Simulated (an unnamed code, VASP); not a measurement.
# One calculation of BaZrO3, two programs

```xyz
5
Lattice="4.1807 0.0000 0.0000 0.0000 4.1807 0.0000 0.0000 0.0000 4.1807" Properties=species:S:1:pos:R:3 pbc="T T T"
Ba    0.0000    0.0000    0.0000
Zr    2.0904    2.0904    2.0904
O     2.0904    2.0904    0.0000
O     0.0000    2.0904    2.0904
O     2.0904    0.0000    2.0904
```

Alike in both runs: functional PBEsol; k mesh 6 × 6 × 6; occupations gaussian, width 0.02 eV; no spin polarisation.

The unnamed code relaxed the structure, and its values are those at the end. VASP's run is a single point on that final structure, the one shown.

|  | VASP | unnamed code |
| --- | --- | --- |
| version | VASP 6.6.1 | unnamed code |
| potentials or method | VASP PAW PBE potentials, release 64 (Ba_sv, Zr_sv, O_h) | scalar-relativistic, plane waves, PAW |
| plane-wave cutoff (eV) | 1340 | 420 |
| valence electrons in the cell | 40 | 40 |

VASP gave:

```
gap on the k mesh at the Fermi level (eV) : 3.13
least direct gap on the mesh (eV)         : 3.34
pressure (GPa)                            : 1.0
```

Task: Estimate the unnamed code's values.

Result: gap on the k mesh at the Fermi level (eV): 3.18; least direct gap on the mesh (eV): 3.36; pressure (GPa): 0.0.

VASP's potentials were made for PBE, not for PBEsol, and the unnamed code warns of the same on its side.

Neither program's run includes spin-orbit coupling.

How long it took:

|  | unnamed code | VASP |
| --- | --- | --- |
| wall time | 7.4 s | not given |
| run on | 2 threads | 1 core |
| processor | AMD EPYC 7R13 (Zen 3) | AMD EPYC 7R13 (Zen 3) |
| launch command | `dft run input.yaml --threads 2 --pin off --max-ram 32768MiB --backend cpu --events-out ev --progress --plain --runs-dir out` | `mpirun -np 1 vasp_std > vasp.out` |

Each time is that of a single run on a host shared with other jobs, which can slow it. The unnamed code's time covers its whole relaxation, of 7 steps. The unnamed code was a development build. These times show the scale of the cost.
